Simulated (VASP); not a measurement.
**HPbNO4: single point with PBEsol**

HPbNO4:

```
H Pb N O
1.0
     4.27531   -0.00040    0.00636
    -2.08399    5.20775   -0.04907
    -2.12377   -1.86574    4.91491
H Pb N O
1 1 1 4
Direct
  0.99073 0.03330 0.90994
  0.50274 0.81989 0.14287
  0.00838 0.47408 0.50265
  0.99816 0.92741 0.02877
  0.19467 0.73435 0.60852
  0.81673 0.35882 0.24556
  0.01381 0.33121 0.65217
```

```yaml
Program: VASP 6.6.1
Task: single point
Functional: PBEsol
Potentials_or_basis: VASP PAW PBE potentials, release 64 (H, Pb_d, N, O)
Cutoff: 520 eV
k_mesh: 8 × 6 × 6
Occupations: fermi-dirac, width 0.05 eV
Spin: no spin polarisation
Dipole_correction: no
Further_INCAR_settings: ALGO = Normal; EDIFF = 1e-06; NBANDS = 31
```

The pressure is -1.8 GPa, the largest force is 0.409 eV/Å and the band gap on the k mesh is 2.79 eV (least direct gap 3.15 eV).

Forces in eV/Å, atoms in the order of the input:
```
H    0.000  0.229 -0.176
Pb   0.003  0.193 -0.150
N   -0.003 -0.047  0.025
O   -0.001 -0.329  0.242
O    0.000  0.016  0.083
O    0.000 -0.073 -0.039
O    0.001  0.010  0.015
```

Stress tensor (GPa, compression positive):
```
-2.24  0.00  0.00
 0.00 -1.52 -0.33
 0.00 -0.33 -1.73
```

Levels at points of the mesh, in eV from the valence-band top:
```csv
k point,band 20,band 21,band 22,band 23,band 24,band 25
"(0.00, 0.00, 0.00)",-2.06,-0.97,-0.40,3.33,4.39,5.13
"(0.50, 0.00, 0.00)",-1.13,-0.73,0.00,3.18,4.15,5.36
"(0.00, 0.50, 0.00)",-1.50,-0.97,-0.83,3.18,4.00,4.76
"(0.50, 0.50, 0.00)",-0.78,-0.46,-0.33,2.89,5.19,5.25
"(0.00, 0.00, 0.50)",-1.52,-0.94,-0.85,3.19,3.89,4.89
"(0.50, 0.00, 0.50)",-0.77,-0.45,-0.35,2.88,5.21,5.24
"(0.00, 0.50, 0.50)",-1.65,-0.89,-0.65,3.10,3.48,5.30
"(0.50, 0.50, 0.50)",-1.12,-0.72,-0.03,3.18,4.15,5.38
```

It took 8.8 min on 1 thread of AMD EPYC 7R43 64-Core Processor (Zen 3) (shared host), peak memory 0.52 GiB.

Caveat: the PAW data sets were made with another functional, which shifts forces and pressure a little; spin-orbit coupling is left out, which moves the levels of the heavy elements. A k mesh can miss the band edges.
